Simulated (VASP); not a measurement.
# CrCuO2 (R-3m) in VASP: single point with r2SCAN+U

Aim: the single point of CrCuO2 with r2SCAN+U.

Everything below comes from runs of VASP 6.6.1. Logs are shortened: lines on timing, memory, paths and dates and some standing lists are left out, and cuts for length are marked.

## Step 1: The cell of the first run

It takes space group R-3m (No. 166, trigonal). Conventional cell: a = 2.992 Å, b = 2.992 Å, c = 17.204 Å, α = 90.00°, β = 90.00°, γ = 120.00°. Within 2.5 Å of Cu (site symmetry -3m) lie 2 O at 1.86 Å. O (site symmetry 3m) has 1 Cu at 1.86 Å and 3 Cr at 2.00 Å within 2.5 Å. Within 2.7 Å of Cr (site symmetry -3m) lie 6 O at 2.00 Å.

## Step 2: Single point, r2SCAN+U

Input file POSCAR:

```
CrCuO2
1.0
    1.4957705900      0.8635869300      5.7347765900
   -1.4957705900      0.8635869300      5.7347765900
    0.0000000000     -1.7271637900      5.7347765900
Cu O Cr
1 2 1
Direct
    0.0000000000      0.0000000000      0.0000000000
    0.1079200000      0.1079200000      0.1079200000
    0.8920800000      0.8920800000      0.8920800000
    0.5000000000      0.5000000000      0.5000000000
```

Input file INCAR.step1:

```
SYSTEM = CrCuO2
PREC = Accurate ; ENCUT = 660
ISMEAR = -5 ; SIGMA = 0.1
LREAL = .False. ; LASPH = .True.
NELM = 200 ; LMAXMIX = 4
LDAU = .True. ; LDAUTYPE = 2
LDAUL = 2 -1 2 ; LDAUU = 5.29 0 1.06
LDAUJ = 0 0 0 ; NBANDS = 26
ISYM = 0 ; GGA = PE
ALGO = Normal ; EDIFF = 1E-5
LWAVE = .True. ; LCHARG = .False.
GGA_COMPAT = .False.
```

Input file INCAR.step2:

```
SYSTEM = CrCuO2
PREC = Accurate ; ENCUT = 660
EDIFF = 1E-6 ; ISMEAR = -5
SIGMA = 0.1 ; LREAL = .False.
LASPH = .True. ; NELM = 200
ALGO = Normal ; ISIF = 2
LWAVE = .False. ; LCHARG = .False.
LMAXMIX = 4 ; LDAU = .True.
LDAUTYPE = 2 ; LDAUL = 2 -1 2
LDAUU = 5.29 0 1.06 ; LDAUJ = 0 0 0
LDAUPRINT = 1 ; METAGGA = R2SCAN
LMIXTAU = .True. ; NBANDS = 26
ISYM = 0 ; ISTART = 1
GGA_COMPAT = .False.
```

Input file KPOINTS:

```
regular mesh
0
Gamma
  7 7 7
  0 0 0
```

Potentials or basis: VASP PAW PBE potentials, release 64 (Cu, O, Cr_pv).

On the command line:

```
cat potpaw_PBE.64/Cu/POTCAR potpaw_PBE.64/O/POTCAR potpaw_PBE.64/Cr_pv/POTCAR > POTCAR
cp INCAR.step1 INCAR
mpirun -np 1 vasp_std > vasp.out
cp INCAR.step2 INCAR
mpirun -np 1 vasp_std > vasp.out
```

OUTCAR:

```text
SYSTEM = CrCuO2
   PREC = Accurate
   ENCUT = 660
   EDIFF = 1E-6
   ISMEAR = -5
   LREAL = .False.
   LASPH = .True.
   NELM = 200
   ISIF = 2
   METAGGA = R2SCAN
   ISYM = 0
   ISTART = 1

 ion  position               nearest neighbor table
   1  0.000  0.000  0.000-   2 1.86   3 1.86
   2  0.108  0.108  0.108-   1 1.86   4 2.00   4 2.00   4 2.00
   3  0.892  0.892  0.892-   1 1.86   4 2.00   4 2.00   4 2.00
   4  0.500  0.500  0.500-   2 2.00   2 2.00   3 2.00   3 2.00   2 2.00   3 2.00

IMPORTANT INFORMATION: All symmetrisations will be switched off!
NOSYMM: (Re-)initialisation of all symmetry stuff for point group C_1.

----------------------------------------------------------------------------------------

                                     Primitive cell

  volume of cell :      44.4465

  direct lattice vectors                    reciprocal lattice vectors
     1.495770590  0.863586930  5.734776590     0.334275860  0.192994253  0.058124790
    -1.495770590  0.863586930  5.734776590    -0.334275860  0.192994253  0.058124790
     0.000000000 -1.727163790  5.734776590     0.000000000 -0.385988506  0.058125129

  length of vectors
     5.989221534  5.989221534  5.989220091     0.390340394  0.390340394  0.390340438

  position of ions in fractional coordinates (direct lattice)
     0.000000000  0.000000000  0.000000000
     0.107920000  0.107920000  0.107920000
     0.892080000  0.892080000  0.892080000
     0.500000000  0.500000000  0.500000000

  ion indices of the primitive-cell ions
   primitive index   ion index
                 1           1
                 2           2
                 3           3
                 4           4

----------------------------------------------------------------------------------------

 KPOINTS: regular mesh

Automatic generation of k-mesh.
 Grid dimensions read from file:
 generate k-points for:    7    7    7

 Generating k-lattice:

  Cartesian coordinates                     Fractional coordinates (reciprocal lattice)
     0.047753694  0.027570608  0.008303541     0.142857143  0.000000000 -0.000000000
    -0.047753694  0.027570608  0.008303541     0.000000000  0.142857143 -0.000000000
     0.000000000 -0.055141215  0.008303590    -0.000000000 -0.000000000  0.142857143

  Length of vectors
     0.055762913  0.055762913  0.055762920

  Shift w.r.t. Gamma in fractional coordinates (k-lattice)
     0.000000000  0.000000000  0.000000000

 TETIRR: Found   1026 inequivalent tetrahedra from     2058

 Subroutine IBZKPT returns following result:
 ===========================================

 Found    172 irreducible k-points:

 Following reciprocal coordinates:
            Coordinates               Weight
  0.000000  0.000000  0.000000      1.000000
  0.142857 -0.000000 -0.000000      2.000000
 -0.000000  0.142857 -0.000000      2.000000
  0.000000  0.000000  0.142857      2.000000
  0.285714 -0.000000 -0.000000      2.000000
 -0.000000  0.285714 -0.000000      2.000000
[... 16 lines left out ...]
 -0.142857 -0.428571  0.000000      2.000000
  0.142857 -0.000000  0.428571      2.000000
 [... further k-points ...]
[... 46 lines left out ...]
   J (eV)           for each species LDAUJ =   0.0  0.0  0.0
   METAGGA = R2SCAN    functional components
   LHFCALC =     F    Hartree Fock is set to
   AEXX    =    0.0000 exact exchange contribution
   IVDW    =     0    specifies the selected vdW correction
   LEPSILON=     F    determine dielectric tensor
   LRPA    =     F    only Hartree local field effects (RPA)
 non-spin polarized calculation
 Fermi weights with tetrahedron method with Bloechl corrections
  energy-cutoff  :      660.00
  volume of cell :       44.45
 maximum number of plane-waves:      1741
 NGX is ok and might be reduce to    50
   NGX = 25   NGY = 25   NGZ = 25

atom =   1  type =  1  l = 2

 onsite density matrix

spin component  1

  0.9542  0.0000  0.0000 -0.0007  0.0000
  0.0000  0.9689 -0.0000  0.0000 -0.0007
  0.0000 -0.0000  0.8721 -0.0000 -0.0000
 -0.0007  0.0000 -0.0000  0.9689  0.0000
  0.0000 -0.0007 -0.0000  0.0000  0.9542

spin component  2

  0.9542  0.0000  0.0000 -0.0007  0.0000
  0.0000  0.9689 -0.0000  0.0000 -0.0007
  0.0000 -0.0000  0.8721 -0.0000 -0.0000
 -0.0007  0.0000 -0.0000  0.9689  0.0000
  0.0000 -0.0007 -0.0000  0.0000  0.9542

 occupancies and eigenvectors

  o =  0.8721  v = -0.0000  0.0000  1.0000  0.0000  0.0000  0.0000  0.0000  0.0000  0.0000  0.0000      0.0000  0.0000  0.0000  0.0000  0.0000  0.0000  0.0000  0.0000  0.0000  0.0000
  o =  0.8721  v =  0.0000  0.0000  0.0000  0.0000  0.0000 -0.0000  0.0000  1.0000  0.0000  0.0000      0.0000  0.0000  0.0000  0.0000  0.0000  0.0000  0.0000  0.0000  0.0000  0.0000
  o =  0.9542  v =  0.0000  0.0000  0.0000  0.0000  0.0000 -0.6856  0.0328 -0.0000 -0.0309  0.7266      0.0000  0.0000  0.0000  0.0000  0.0000  0.0000  0.0000  0.0000  0.0000  0.0000
  o =  0.9542  v = -0.6856  0.0328 -0.0000 -0.0309  0.7266  0.0000  0.0000  0.0000  0.0000  0.0000      0.0000  0.0000  0.0000  0.0000  0.0000  0.0000  0.0000  0.0000  0.0000  0.0000
  o =  0.9542  v =  0.7266  0.0309  0.0000  0.0328  0.6856  0.0000  0.0000  0.0000  0.0000  0.0000      0.0000  0.0000  0.0000  0.0000  0.0000  0.0000  0.0000  0.0000  0.0000  0.0000
  o =  0.9542  v =  0.0000  0.0000  0.0000  0.0000  0.0000  0.7266  0.0309  0.0000  0.0328  0.6856      0.0000  0.0000  0.0000  0.0000  0.0000  0.0000  0.0000  0.0000  0.0000  0.0000
  o =  0.9689  v =  0.0000  0.0000  0.0000  0.0000  0.0000 -0.0120 -0.9628  0.0000  0.2663  0.0434      0.0000  0.0000  0.0000  0.0000  0.0000  0.0000  0.0000  0.0000  0.0000  0.0000
  o =  0.9689  v = -0.0120 -0.9628  0.0000  0.2663  0.0434  0.0000  0.0000  0.0000  0.0000  0.0000      0.0000  0.0000  0.0000  0.0000  0.0000  0.0000  0.0000  0.0000  0.0000  0.0000
  o =  0.9689  v =  0.0434 -0.2663  0.0000 -0.9628  0.0120  0.0000  0.0000  0.0000  0.0000  0.0000      0.0000  0.0000  0.0000  0.0000  0.0000  0.0000  0.0000  0.0000  0.0000  0.0000
  o =  0.9689  v =  0.0000  0.0000  0.0000  0.0000  0.0000  0.0434 -0.2663  0.0000 -0.9628  0.0120      0.0000  0.0000  0.0000  0.0000  0.0000  0.0000  0.0000  0.0000  0.0000  0.0000

atom =   4  type =  3  l = 2

 onsite density matrix

spin component  1

  0.4090 -0.0000  0.0000  0.1887 -0.0000
 -0.0000  0.4902  0.0000  0.0000  0.1887
  0.0000  0.0000  0.2273  0.0000  0.0000
  0.1887  0.0000  0.0000  0.4902 -0.0000
 -0.0000  0.1887  0.0000 -0.0000  0.4090

spin component  2

  0.4090 -0.0000  0.0000  0.1887 -0.0000
 -0.0000  0.4902  0.0000  0.0000  0.1887
  0.0000  0.0000  0.2273  0.0000  0.0000
  0.1887  0.0000  0.0000  0.4902 -0.0000
 -0.0000  0.1887  0.0000 -0.0000  0.4090

 occupancies and eigenvectors

  o =  0.2273  v = -0.0000 -0.0000  1.0000  0.0000 -0.0000  0.0000  0.0000  0.0000  0.0000  0.0000      0.0000  0.0000  0.0000  0.0000  0.0000  0.0000  0.0000  0.0000  0.0000  0.0000
  o =  0.2273  v =  0.0000  0.0000  0.0000  0.0000  0.0000 -0.0000 -0.0000  1.0000  0.0000 -0.0000      0.0000  0.0000  0.0000  0.0000  0.0000  0.0000  0.0000  0.0000  0.0000  0.0000
  o =  0.2566  v = -0.0729  0.6256 -0.0000  0.0589 -0.7745  0.0000  0.0000  0.0000  0.0000  0.0000      0.0000  0.0000  0.0000  0.0000  0.0000  0.0000  0.0000  0.0000  0.0000  0.0000
  o =  0.2566  v =  0.0000  0.0000  0.0000  0.0000  0.0000 -0.0729  0.6256 -0.0000  0.0589 -0.7745      0.0000  0.0000  0.0000  0.0000  0.0000  0.0000  0.0000  0.0000  0.0000  0.0000
  o =  0.2566  v =  0.0000  0.0000  0.0000  0.0000  0.0000  0.7745  0.0589  0.0000 -0.6256 -0.0729      0.0000  0.0000  0.0000  0.0000  0.0000  0.0000  0.0000  0.0000  0.0000  0.0000
  o =  0.2566  v =  0.7745  0.0589  0.0000 -0.6256 -0.0729  0.0000  0.0000  0.0000  0.0000  0.0000      0.0000  0.0000  0.0000  0.0000  0.0000  0.0000  0.0000  0.0000  0.0000  0.0000
  o =  0.6426  v =  0.0000  0.0000  0.0000  0.0000  0.0000  0.0402  0.7763  0.0000  0.0498  0.6271      0.0000  0.0000  0.0000  0.0000  0.0000  0.0000  0.0000  0.0000  0.0000  0.0000
  o =  0.6426  v =  0.0402  0.7763  0.0000  0.0498  0.6271  0.0000  0.0000  0.0000  0.0000  0.0000      0.0000  0.0000  0.0000  0.0000  0.0000  0.0000  0.0000  0.0000  0.0000  0.0000
  o =  0.6426  v =  0.0000  0.0000  0.0000  0.0000  0.0000 -0.6271  0.0498 -0.0000 -0.7763  0.0402      0.0000  0.0000  0.0000  0.0000  0.0000  0.0000  0.0000  0.0000  0.0000  0.0000
  o =  0.6426  v = -0.6271  0.0498 -0.0000 -0.7763  0.0402  0.0000  0.0000  0.0000  0.0000  0.0000      0.0000  0.0000  0.0000  0.0000  0.0000  0.0000  0.0000  0.0000  0.0000  0.0000

 number of electron      35.0000003 magnetization

 Free energy of the ion-electron system (eV)
  ---------------------------------------------------
  ext. energy  EPLUGINS =         0.00000000
  ---------------------------------------------------
  free energy    TOTEN  =       -39.74861067 eV

  energy without entropy =      -39.74861067  energy(sigma->0) =      -39.74861067

 E-fermi :   5.9857     XC(G=0): -12.1744

 val. band max:        6.0099262545   @ k =  -0.0000  -0.2857   0.2857
 cond. band min:       5.9759765257   @ k =  -0.2857  -0.4286   0.0000
 fundamental gap:     -0.0339497288
 Fermi energy:         5.9857105937

 k-point     1 :       0.0000    0.0000    0.0000
  band No.  band energies     occupation
      1     -39.6361      2.00000
      2     -39.3580      2.00000
      3     -39.3580      2.00000
      4     -15.7183      2.00000
      5     -14.2846      2.00000
      6      -2.5853      2.00000
[... 685 lines left out ...]
     25      15.9591      0.00000
     26      17.1183      0.00000

 [... further k-points ...]

------------------------ aborting loop because EDIFF is reached ----------------------------------------

  FORCE on cell =-STRESS in cart. coord.  units (eV):
  Direction    XX          YY          ZZ          XY          YZ          ZX
  --------------------------------------------------------------------------------------
  -------------------------------------------------------------------------------------
  Total       -3.4769857     -3.4769802     -1.2290991     -0.0000019     -0.0000120      0.0000015
  in kB     -125.3361562   -125.3359571    -44.3057794     -0.0000682     -0.0004325      0.0000532
  external PRESSURE =     -98.3259643 kB  Pullay stress =       0.0000000 kB

 VOLUME and BASIS-vectors are now :
 -----------------------------------------------------------------------------
  energy-cutoff  :      660.00
  volume of cell :       44.45
      direct lattice vectors                 reciprocal lattice vectors
     1.495770590  0.863586930  5.734776590     0.334275860  0.192994253  0.058124790
    -1.495770590  0.863586930  5.734776590    -0.334275860  0.192994253  0.058124790
     0.000000000 -1.727163790  5.734776590     0.000000000 -0.385988506  0.058125129

 POSITION                                       TOTAL-FORCE (eV/Angst)
 -----------------------------------------------------------------------------------
      0.00000      0.00000      0.00000         0.000002     -0.000001      0.000001
      0.00000      0.00000      1.85669        -0.000001      0.000000     -0.473730
      0.00000      0.00001     15.34764         0.000001     -0.000002      0.473729
      0.00000      0.00001      8.60216        -0.000003      0.000003      0.000000
 -----------------------------------------------------------------------------------
    total drift:                                0.000008     -0.000002      0.000001

  FREE ENERGIE OF THE ION-ELECTRON SYSTEM (eV)
  ---------------------------------------------------
  free  energy   TOTEN  =       -39.7486106713 eV

  energy  without entropy=      -39.7486106713  energy(sigma->0) =      -39.74861067
```

Run time: 37 min. Hardware: 1 thread of Intel Xeon 6975P-C (Granite Rapids), shared host; peak memory 0.56 GiB.

What came out:

```yaml
Free_energy: -39.7486 eV
Pressure: -9.8 GPa
Largest_force: 0.474 eV/Å
Band_gap_on_the_k_mesh: zero (an odd number of electrons rules out a gap without spin polarisation)
```

Forces in eV/Å, atoms in the order of the input:
```
Cu   0.000  0.000  0.000
O    0.000  0.000 -0.474
O    0.000  0.000  0.474
Cr   0.000  0.000  0.000
```

Stress tensor (GPa, compression positive):
```
-12.53   0.00   0.00
  0.00 -12.53   0.00
  0.00   0.00  -4.43
```

Eigenvalues of the final occupation matrices:
| site | spin | trace | eigenvalues |
| --- | --- | --- | --- |
| site 1 d | 1 | 4.72 | 0.87 0.95 0.95 0.97 0.97 |
| site 1 d | 2 | 4.72 | 0.87 0.95 0.95 0.97 0.97 |
| site 4 d | 1 | 2.03 | 0.23 0.26 0.26 0.64 0.64 |
| site 4 d | 2 | 2.03 | 0.23 0.26 0.26 0.64 0.64 |

Caveat: the stress differs along the axes, from -13 to -4 GPa; the PAW data sets were made with another functional, which shifts forces and pressure a little; an odd number of electrons without spin polarisation forces a metal; a magnetic or distorted state may lie lower; the run has no spin polarisation; U without spin polarisation on a metal has little footing; tetrahedron occupations give inexact forces and stress in metals. Spin polarisation is off, so any magnetic state and its effect on volume and gap are missing.
